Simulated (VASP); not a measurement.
Here is a VASP 6.6.1 calculation.

The input INCAR:

```
PREC     = Accurate       # precision mode
ENCUT    = 600            # plane-wave cutoff, eV
EDIFF    = 1E-6           # SCF threshold, eV
ISMEAR   = 0              # smearing method
SIGMA    = 0.2            # smearing width, eV
LREAL    = False          # projectors in reciprocal space
LASPH    = True           # aspherical terms in the spheres
NELM     = 200            # most SCF steps
ALGO     = Normal         # electronic algorithm
ISIF     = 2              # what is computed and relaxed
LWAVE    = False          # write WAVECAR
LCHARG   = False          # write CHGCAR
ISPIN    = 2              # spin polarisation
MAGMOM   = 0 2 2 0 0 0 0 0 # initial moments
LORBIT   = 11             # projections on sites
LMAXMIX  = 4              # l up to which the mixer works
GGA      = PE             # functional
NBANDS   = 46             # bands
GGA_COMPAT= False
```

Contents of KPOINTS:

```
regular mesh
0
Gamma
  4 4 4
```

The input POSCAR:

```
GaNi2O5
1.0
    5.2541718773      0.0000000033      0.0000000000
   -2.6270859415      4.5502463200      0.0000000000
    0.0000000000      0.0000000000      4.5854779190
Ga Ni O
1 2 5
Direct
    0.0000000000      0.0000000000      0.0000000000
    0.3333333333      0.6666666667      0.0000000000
    0.6666666667      0.3333333333      0.0000000000
    0.3333333333      0.6666666667      0.6349593199
    0.6666666667      0.3333333333      0.6349593199
    0.6666666667      0.3333333333      0.3650406801
    0.3333333333      0.6666666667      0.3650406801
    0.0000000000      0.0000000000      0.5000000000
```

Potentials or basis: VASP PAW PBE potentials, release 64 (Ga_d, Ni, O).

The run is started by

```sh
$ cat potpaw_PBE.64/Ga_d/POTCAR potpaw_PBE.64/Ni/POTCAR potpaw_PBE.64/O/POTCAR > POTCAR
$ mpirun -np 1 vasp_std > vasp.out
```

Problem. Estimate the site moments.

Solution. Ga +0.01; Ni +0.30; O +0.13, -0.04 (each value once) μB.

Problem. Predict the largest force.

Solution. 0.751 eV/Å.

Stress tensor (GPa, compression positive):
```
0.79 0.00 0.00
0.00 0.79 0.00
0.00 0.00 2.02
```

Caveat: the standard files for N, O and F lose accuracy on very short bonds.

Run time: the PBE single point behind this (8 atoms in its input) took 7 min of wall time on one MPI rank of virtual AMD Turin. The host was shared, so the time is rough.
